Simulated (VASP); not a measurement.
# AlB2Sb3 (Amm2) in VASP: single point with PBE

Aim: the single point of AlB2Sb3 with PBE.

Program: VASP 6.6.1. These are calculated values, not measurements. Logs are shortened: lines on timing, memory, paths and dates and some standing lists are left out, and cuts for length are marked.

**1. The cell of the first run**

Symmetry: Amm2, No. 38, orthorhombic system. Conventional cell: a = 3.518 Å, b = 8.219 Å, c = 8.454 Å, α = 90.00°, β = 90.00°, γ = 90.00°. Al (site symmetry mm2) has 3 B at 2.10 to 2.20 Å within 2.8 Å. B (site symmetry mm2) has 2 Al at 2.20 Å and 4 Sb at 2.39 to 2.65 Å within 2.9 Å. Within 2.8 Å of B (site symmetry mm2) lie 1 Al at 2.10 Å and 4 Sb at 2.44 Å. Sb (site symmetry mm2) has 2 B at 2.39 Å and 1 Al at 2.93 Å within 3.2 Å. Sb (site symmetry m) has 3 B at 2.44 to 2.65 Å and 1 Sb at 2.93 Å within 3.2 Å.

The cell was generated, and may not be a known phase.

**2. Single point, PBE**

INCAR

```
SYSTEM = AlB2Sb3
PREC = Accurate ; ENCUT = 500
EDIFF = 1E-6 ; ISMEAR = 0
SIGMA = 0.2 ; LREAL = .False.
LASPH = .True. ; NELM = 120
ALGO = Normal ; ISIF = 2
LWAVE = .False. ; LCHARG = .True.
GGA = PE ; LELF = .True.
LVHAR = .True. ; NBANDS = 21
GGA_COMPAT = .False.
```

KPOINTS

```
regular mesh
0
Gamma
  4 3 3
  0 0 0
```

POSCAR

```
AlB2Sb3
1.0
    3.5184973020      0.0000000000      0.0000000000
    0.0000000000      4.1097182923      4.2269833490
    0.0000000000     -4.1097182923      4.2269833490
Al B Sb
1 2 3
Direct
    0.5000000000      0.8236023723      0.8236023723
    0.0000000000     -0.0201510910     -0.0201510910
    0.5000000000      0.5751352202      0.5751352202
    0.5000000000      0.1705421012      0.1705421012
    0.0000000000      0.2973708093      0.6535015481
    0.0000000000      0.6535015481      0.2973708093
```

Potentials or basis: VASP PAW PBE potentials, release 64 (Al, B, Sb).

Command:

```bash
cat potpaw_PBE.64/Al/POTCAR potpaw_PBE.64/B/POTCAR potpaw_PBE.64/Sb/POTCAR > POTCAR
mpirun -np 1 vasp_std > vasp.out
```

OUTCAR:

```text
SYSTEM = AlB2Sb3
   PREC = Accurate
   ENCUT = 500
   EDIFF = 1E-6
   ISMEAR = 0
   LREAL = .False.
   LASPH = .True.
   NELM = 120
   ISIF = 2
   GGA = PE

 ion  position               nearest neighbor table
   1  0.500  0.824  0.824-   3 2.10   2 2.20   2 2.20   4 2.93   6 3.43   5 3.43   5 3.43   6 3.43

   2  0.000  0.980  0.980-   1 2.20   1 2.20   4 2.39   4 2.39   5 2.65   6 2.65
   3  0.500  0.575  0.575-   1 2.10   5 2.44   6 2.44   5 2.44   6 2.44
   4  0.500  0.171  0.171-   2 2.39   2 2.39   1 2.93   6 3.45   5 3.45   5 3.45   6 3.45   6 3.58
                             5 3.58   5 3.58   6 3.58
   5  0.000  0.297  0.654-   3 2.44   3 2.44   2 2.65   6 2.93   1 3.43   1 3.43   4 3.45   4 3.45
                             4 3.58   4 3.58
   6  0.000  0.654  0.297-   3 2.44   3 2.44   2 2.65   5 2.93   1 3.43   1 3.43   4 3.45   4 3.45
                             4 3.58   4 3.58

  LATTYP: Found a base centered orthorhombic cell.
 ALAT       =     8.2194365846
 B/A-ratio  =     1.0285335997
 C/A-ratio  =     0.4280703751

  Lattice vectors:

 A1 = (   0.0000000000,   4.1097182923,  -4.2269833490)
 A2 = (   0.0000000000,   4.1097182923,   4.2269833490)
 A3 = (   3.5184973020,   0.0000000000,   0.0000000000)

Analysis of symmetry for initial positions (statically):
=====================================================================
 Subroutine PRICEL returns:
 Original cell was already a primitive cell.

 Routine SETGRP: Setting up the symmetry group for a
 base centered orthorhombic supercell.

 Subroutine GETGRP returns: Found  4 space group operations
 (whereof  4 operations were pure point group operations)
 out of a pool of  8 trial point group operations.

The static configuration has the point symmetry C_2v.

Analysis of symmetry for dynamics (positions and initial velocities):
=====================================================================
 Subroutine PRICEL returns:
 Original cell was already a primitive cell.

 Routine SETGRP: Setting up the symmetry group for a
 base centered orthorhombic supercell.

 Subroutine GETGRP returns: Found  4 space group operations
 (whereof  4 operations were pure point group operations)
 out of a pool of  8 trial point group operations.

The dynamic configuration has the point symmetry C_2v.

 Subroutine INISYM returns: Found  4 space group operations
 (whereof  4 operations are pure point group operations),
 and found     1 'primitive' translations

----------------------------------------------------------------------------------------

                                     Primitive cell

  volume of cell :     122.2446

  direct lattice vectors                    reciprocal lattice vectors
     3.518497302  0.000000000  0.000000000     0.284212240  0.000000000  0.000000000
     0.000000000  4.109718292  4.226983349     0.000000000  0.121662840  0.118287667
     0.000000000 -4.109718292  4.226983349     0.000000000 -0.121662840  0.118287667

  length of vectors
     3.518497302  5.895521408  5.895521408     0.284212240  0.169687415  0.169687415

  position of ions in fractional coordinates (direct lattice)
     0.500000000  0.823602372  0.823602372
     0.000000000  0.979848909  0.979848909
     0.500000000  0.575135220  0.575135220
     0.500000000  0.170542101  0.170542101
     0.000000000  0.297370809  0.653501548
     0.000000000  0.653501548  0.297370809

  ion indices of the primitive-cell ions
   primitive index   ion index
                 1           1
                 2           2
                 3           3
                 4           4
                 5           5
                 6           6

----------------------------------------------------------------------------------------

 KPOINTS: regular mesh

Automatic generation of k-mesh.
 Grid dimensions read from file:
 generate k-points for:    4    3    3

 Generating k-lattice:

  Cartesian coordinates                     Fractional coordinates (reciprocal lattice)
     0.071053060  0.000000000  0.000000000     0.250000000  0.000000000  0.000000000
     0.000000000  0.040554280  0.039429222     0.000000000  0.333333333  0.000000000
     0.000000000 -0.040554280  0.039429222     0.000000000  0.000000000  0.333333333

  Length of vectors
     0.071053060  0.056562472  0.056562472

  Shift w.r.t. Gamma in fractional coordinates (k-lattice)
     0.000000000  0.000000000  0.000000000

 Subroutine IBZKPT returns following result:
 ===========================================

 Found     12 irreducible k-points:

 Following reciprocal coordinates:
            Coordinates               Weight
  0.000000  0.000000  0.000000      1.000000
  0.250000  0.000000  0.000000      2.000000
  0.500000  0.000000  0.000000      1.000000
  0.000000  0.333333  0.000000      4.000000
  0.250000  0.333333  0.000000      8.000000
  0.500000  0.333333  0.000000      4.000000
  0.000000  0.333333  0.333333      2.000000
  0.250000  0.333333  0.333333      4.000000
  0.500000  0.333333  0.333333      2.000000
  0.000000 -0.333333  0.333333      2.000000
  0.250000 -0.333333  0.333333      4.000000
  0.500000 -0.333333  0.333333      2.000000
   k-points           NKPTS =     12   k-points in BZ     NKDIM =     12   number of bands    NBANDS=     21
   number of dos      NEDOS =    301   number of ions     NIONS =      6
   total plane-waves  NPLWV =  64512
   dimension x,y,z NGX =    28 NGY =   48 NGZ =   48
   dimension x,y,z NGXF=    56 NGYF=   96 NGZF=   96
   ions per type =               1   2   3
   NGX,Y,Z   is equivalent  to a cutoff of  13.23, 13.54, 13.54 a.u.
   NGXF,Y,Z  is equivalent  to a cutoff of  26.46, 27.07, 27.07 a.u.
 SYSTEM =  AlB2Sb3
   PREC   = accura    normal or accurate (medium, high low for compatibility)
   ISTART =      0    job   : 0-new  1-cont  2-samecut
   ICHARG =      2    charge: 1-file 2-atom 10-const
   ISPIN  =      1    spin polarized calculation?
   LNONCOLLINEAR =      F non collinear calculations
   LSORBIT =      F    spin-orbit coupling
   LASPH  =      T    aspherical Exc in radial PAW
   ENCUT  =  500.0 eV  36.75 Ry    6.06 a.u.   6.42 10.75 10.75*2*pi/ulx,y,z
   NELM   =    120;   NELMIN=  2; NELMDL= -5     # of ELM steps
   EDIFF  = 0.1E-05   stopping-criterion for ELM
   LREAL  =      F    real-space projection
   EDIFFG = 0.1E-04   stopping-criterion for IOM
   NSW    =      0    number of steps for IOM
   IBRION =     -1    ionic relax: 0-MD 1-quasi-New 2-CG
   NFREE  =      0    steps in history (QN), initial steepest desc. (CG)
   ISIF   =      2    stress and relaxation
   ISYM   =      2    0-nonsym 1-usesym 2-fastsym
   POTIM  = 0.5000    time-step for ionic-motion
   TEBEG  =    0.0;   TEEND  =   0.0 temperature during run
   PSTRESS=    0.0 pullay stress
   NELECT =      24.0000    total number of electrons
   NUPDOWN=      -1.0000    fix difference up-down
   EMIN   =  10.00;   EMAX   =-10.00  energy-range for DOS
   EFERMI =   0.00;   METHOD = LEGACY
   ISMEAR =     0;   SIGMA  =   0.20  broadening in eV -4-tet -1-fermi 0-gaus
   EFERMI_NEDOS =   21; number of points for ismear=-14 and -15
   IALGO  =     38    algorithm
   IMIX   =      4    mixing-type and parameters
     AMIX     =   0.40;   BMIX     =  1.00
     AMIX_MAG =   1.60;   BMIX_MAG =  1.00
  volume/ion in A,a.u.               =      20.37       137.49
  Fermi-wavevector in a.u.,A,eV,Ry     =   0.951485  1.798046 12.317678  0.905324
  Thomas-Fermi vector in A             =   2.079960
   LORBIT       =      0    0 simple, 1 ext, 2 COOP (PROOUT), +10 PAW based schemes
   GGA     = PE    functional components
   LHFCALC =     F    Hartree Fock is set to
   AEXX    =    0.0000 exact exchange contribution
   IVDW    =     0    specifies the selected vdW correction
   LEPSILON=     F    determine dielectric tensor
   LRPA    =     F    only Hartree local field effects (RPA)
 non-spin polarized calculation
 Gauss-broadening in eV      SIGMA  =   0.20
  energy-cutoff  :      500.00
  volume of cell :      122.24
 maximum number of plane-waves:      3121
 NGX is ok and might be reduce to    28
   NGX = 13   NGY = 21   NGZ = 21

 number of electron      24.0000000 magnetization

 Free energy of the ion-electron system (eV)
  ---------------------------------------------------
  ext. energy  EPLUGINS =         0.00000000
  ---------------------------------------------------
  free energy    TOTEN  =       -25.91165204 eV

  energy without entropy =      -25.87598942  energy(sigma->0) =      -25.89382073

 E-fermi :   6.9791     XC(G=0):  -9.9436

 val. band max:        6.9151524919   @ k =   0.5000   0.3333   0.3333
 cond. band min:       6.9795834473   @ k =   0.0000  -0.3333   0.3333
 fundamental gap:      0.0644309554
 Fermi energy:         6.9790546208

 k-point     1 :       0.0000    0.0000    0.0000
  band No.  band energies     occupation
      1      -5.8845      2.00000
      2      -3.4106      2.00000
      3      -2.3854      2.00000
      4      -0.4931      2.00000
      5       2.0024      2.00000
      6       2.8173      2.00000
[... 13 lines left out ...]
     20      12.8348      0.00000
     21      13.0719      0.00000

 k-point     2 :       0.2500    0.0000    0.0000
  band No.  band energies     occupation
      1      -5.1731      2.00000
      2      -2.7830      2.00000
      3      -1.7551      2.00000
      4      -0.0072      2.00000
      5       0.8609      2.00000
      6       3.3083      2.00000
[... 13 lines left out ...]
     20      12.7940      0.00000
     21      13.0863      0.00000

 k-point     3 :       0.5000    0.0000    0.0000
  band No.  band energies     occupation
      1      -3.5190      2.00000
      2      -2.7086      2.00000
      3      -0.7119      2.00000
      4      -0.3201      2.00000
      5      -0.2636      2.00000
      6       2.1811      2.00000
[... 13 lines left out ...]
     20      14.1478      0.00000
     21      14.3064      0.00000
[... 169 lines left out ...]
 k-point    11 :       0.2500   -0.3333    0.3333
  band No.  band energies     occupation
      1      -4.4486      2.00000
      2      -3.9596      2.00000
      3      -1.6860      2.00000
      4      -0.3449      2.00000
      5       1.6388      2.00000
      6       2.0975      2.00000
[... 13 lines left out ...]
     20      11.9524      0.00000
     21      12.7331      0.00000

 k-point    12 :       0.5000   -0.3333    0.3333
  band No.  band energies     occupation
      1      -3.0773      2.00000
      2      -2.3661      2.00000
      3      -1.8676      2.00000
      4      -0.6763      2.00000
      5       0.5156      2.00000
      6       1.4549      2.00000
[... 13 lines left out ...]
     20      11.4931      0.00000
     21      12.1752      0.00000

------------------------ aborting loop because EDIFF is reached ----------------------------------------

  FORCE on cell =-STRESS in cart. coord.  units (eV):
  Direction    XX          YY          ZZ          XY          YZ          ZX
  --------------------------------------------------------------------------------------
  -------------------------------------------------------------------------------------
  Total        0.1335634      0.0754962      0.1208616      0.0000000      0.0000000      0.0000000
  in kB        1.7505248      0.9894773      1.5840508      0.0000000      0.0000000      0.0000000
  external PRESSURE =       1.4413510 kB  Pullay stress =       0.0000000 kB

 VOLUME and BASIS-vectors are now :
 -----------------------------------------------------------------------------
  energy-cutoff  :      500.00
  volume of cell :      122.24
      direct lattice vectors                 reciprocal lattice vectors
     3.518497302  0.000000000  0.000000000     0.284212240  0.000000000  0.000000000
     0.000000000  4.109718292  4.226983349     0.000000000  0.121662840  0.118287667
     0.000000000 -4.109718292  4.226983349     0.000000000 -0.121662840  0.118287667

 POSITION                                       TOTAL-FORCE (eV/Angst)
 -----------------------------------------------------------------------------------
      1.75925      0.00000      6.96271         0.000000      0.000000      0.000426
      0.00000      0.00000      8.28361         0.000000      0.000000     -0.050157
      1.75925      0.00000      4.86217         0.000000      0.000000      0.011441
      1.75925      0.00000      1.44176         0.000000      0.000000      0.078838
      0.00000     -1.46360      4.01932         0.000000     -0.023676     -0.020274
      0.00000      1.46360      4.01932         0.000000      0.023676     -0.020274
 -----------------------------------------------------------------------------------
    total drift:                               -0.000000     -0.000000      0.000355

  FREE ENERGIE OF THE ION-ELECTRON SYSTEM (eV)
  ---------------------------------------------------
  free  energy   TOTEN  =       -25.9116520377 eV

  energy  without entropy=      -25.8759894247  energy(sigma->0) =      -25.89382073
```

Wall time 30 s (1 thread of Intel Xeon 8481C, shared host); peak memory 0.25 GiB.

Results:

- Free energy: -25.9117 eV
- Pressure: 0.1 GPa
- Largest force: 0.079 eV/Å
- Band gap on the k mesh: zero (bands 12 and 13 overlap by 2.88 eV)

Forces in eV/Å, atoms in the order of the input:
```
Al   0.000  0.000  0.000
B    0.000  0.000 -0.050
B    0.000  0.000  0.011
Sb   0.000  0.000  0.079
Sb   0.000 -0.024 -0.020
Sb   0.000  0.024 -0.020
```

Levels at points of the mesh, in eV from the Fermi level:
```
           k point  band 9  band 10  band 11  band 12  band 13  band 14  band 15  band 16
(0.00, 0.00, 0.00)   -2.39    -2.07    -0.54     1.91     2.42     2.78     2.80     3.45
(0.50, 0.00, 0.00)   -2.00    -1.93    -1.21    -0.99    -0.98    -0.92     0.26     0.29
```

Caveat: the k points lie up to 0.45 Å⁻¹ apart, too coarse for converged energies and pressures of a metal; spin-orbit coupling is left out, which moves the levels of the heavy elements.

The gap in the log of VASP goes by the Fermi energy; the results here count the filled bands.